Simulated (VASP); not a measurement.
Write the native input for VASP 6.6.1 that does the following.

* Task: single point
* Functional: revPBE
* Potentials or basis: VASP PAW PBE potentials, release 64 (Co)
* Cutoff: 520 eV
* k mesh: 15 × 15 × 15
* Occupations: fermi-dirac, width 0.1 eV
* Spin: no spin polarisation
* Dipole correction: no
* Further INCAR settings: ALGO = Normal; EDIFF = 1e-06; NBANDS = 10

The structure of Co lies in POSCAR:

```
Co
1.0
    2.2368331903      0.0000000000      0.0000000000
    0.0000000000      2.2368331903      0.0000000000
    0.0000000000      0.0000000000      2.2368331903
Co
1
Direct
    0.0000000000      0.0000000000      0.0000000000
```

This cell differs from its parent crystal: volume scaled by 0.92.

These files were run (other wordings do the same):

INCAR

```
SYSTEM = Co
  PREC = Accurate
  ENCUT = 520
  EDIFF = 1E-6
  ISMEAR = -1
  SIGMA = 0.1
  LREAL = .FALSE.
  LASPH = .TRUE.
  NELM = 80
  ALGO = Normal
  ISIF = 2
  LWAVE = .FALSE.
  LCHARG = .TRUE.
  GGA = RE
  LELF = .TRUE.
  LVHAR = .TRUE.
  NBANDS = 10
```

KPOINTS

```
regular mesh
0
G
  15 15 15
  0 0 0
```

Potentials or basis: VASP PAW PBE potentials, release 64 (Co).

Launch:

```sh
$ cat potpaw_PBE.64/Co/POTCAR > POTCAR
$ mpirun -np 1 vasp_std > vasp.out
```

It gave:

| Property | Result |
| --- | --- |
| Pressure | 16.1 GPa |

Caveat: the PAW data sets were made with another functional, which shifts forces and pressure a little; the run has no spin polarisation.

It took 5.7 s on 1 thread of Intel(R) Xeon(R) 6975P-C (Granite Rapids) (shared host), peak memory 0.12 GiB.
